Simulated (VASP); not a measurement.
**FeCo3: single point with r2SCAN**

Crystal: FeCo3.

```
Fe Co
1.0
     3.53570    0.00000    0.00000
     0.00000    3.53570    0.00000
     0.00000    0.00000    3.53570
Fe Co
1 3
Direct
  0.00000 0.00000 0.00000
  0.50000 0.50000 0.00000
  0.50000 0.00000 0.50000
  0.00000 0.50000 0.50000
```

```yaml
Program: VASP 6.6.1
Task: single point
Functional: r2SCAN
Potentials_or_basis: VASP PAW PBE potentials, release 64 (Fe, Co)
Cutoff: 520 eV
k_mesh: 12 × 12 × 12
Occupations: gaussian, width 0.1 eV
Spin: no spin polarisation
Dipole_correction: no
Further_INCAR_settings: ALGO = Normal; EDIFF = 1e-07; NBANDS = 26
```

```
Pressure               : -24.1 GPa
Band gap on the k mesh : zero (an odd number of electrons rules out a gap without spin polarisation)
```

Levels at points of the mesh, in eV from the Fermi level:
| k point | band 16 | band 17 | band 18 | band 19 | band 20 | band 21 |
| --- | --- | --- | --- | --- | --- | --- |
| (0.00, 0.00, 0.00) | 0.53 | 0.53 | 0.53 | 0.87 | 0.87 | 0.87 |
| (0.50, 0.00, 0.00) | -0.55 | -0.55 | -0.41 | -0.26 | 0.06 | 0.53 |
| (0.50, 0.50, 0.00) | -0.71 | -0.59 | -0.55 | -0.28 | -0.28 | 1.88 |
| (0.50, 0.50, 0.50) | -0.07 | 0.27 | 0.27 | 0.27 | 0.53 | 0.53 |

It took 2.7 min on 1 thread of Intel(R) Xeon(R) 6975P-C (Granite Rapids), on a shared host, peak memory 0.23 GiB.

Caveat: the cell stands under tension; the PAW data sets were made with another functional, which shifts forces and pressure a little; the run has no spin polarisation. Spin polarisation is off, so any magnetic state and its effect on volume and gap are missing.
